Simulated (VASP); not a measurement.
The system is Hf.

```
Hf
1.0
     3.19670    0.00000    0.00000
    -1.59835    2.76842    0.00000
     0.00000    0.00000    5.05780
Hf
2
Cartesian
  0.0000 1.8456 1.2645
  1.5984 0.9228 3.7934
```

* Program: VASP 6.6.1
* Task: relaxation of cell and atoms
* Functional: PBEsol
* Potentials or basis: VASP PAW PBE potentials, release 64 (Hf_pv)
* Cutoff: 500 eV
* k mesh: 9 × 9 × 5
* Occupations: fermi-dirac, width 0.05 eV
* Spin: no spin polarisation

At the start: pressure -4.3 GPa; volume 22.38 Å³/atom.

Q: Where does the relaxation end?

A: Over 3 steps the energy falls by 12.0 meV/atom and the volume is 21.53 Å³/atom (-3.8 %); space group P6_3/mmc (No. 194, to 0.1 Å) before and after.

Step by step:
```tsv
step	energy change (eV)	largest force (eV/Å)	pressure (GPa)	volume (Å³)
1	0.0000	0.0000	-4.30	44.76
2	0.0146	0.0000	6.22	40.98
3	-0.0240	0.0000	-0.06	43.05
```

Final structure:
```xyz
2
Lattice="3.1573 0.0000 0.0000 -1.5787 2.7343 0.0000 0.0000 0.0000 4.9868" Properties=species:S:1:pos:R:3 pbc="T T T"
Hf    0.0000    1.8229    1.2467
Hf    1.5787    0.9114    3.7401
```

Caveat: the PAW data sets were made with another functional, which shifts forces and pressure a little.

Run time: the PBEsol cell relaxation behind this (2 atoms in its input) took 36 s of wall time on one MPI rank of Intel Xeon (Emerald Rapids). Command: `mpirun -np 1 vasp_std > vasp.out`. The host was shared with other jobs.
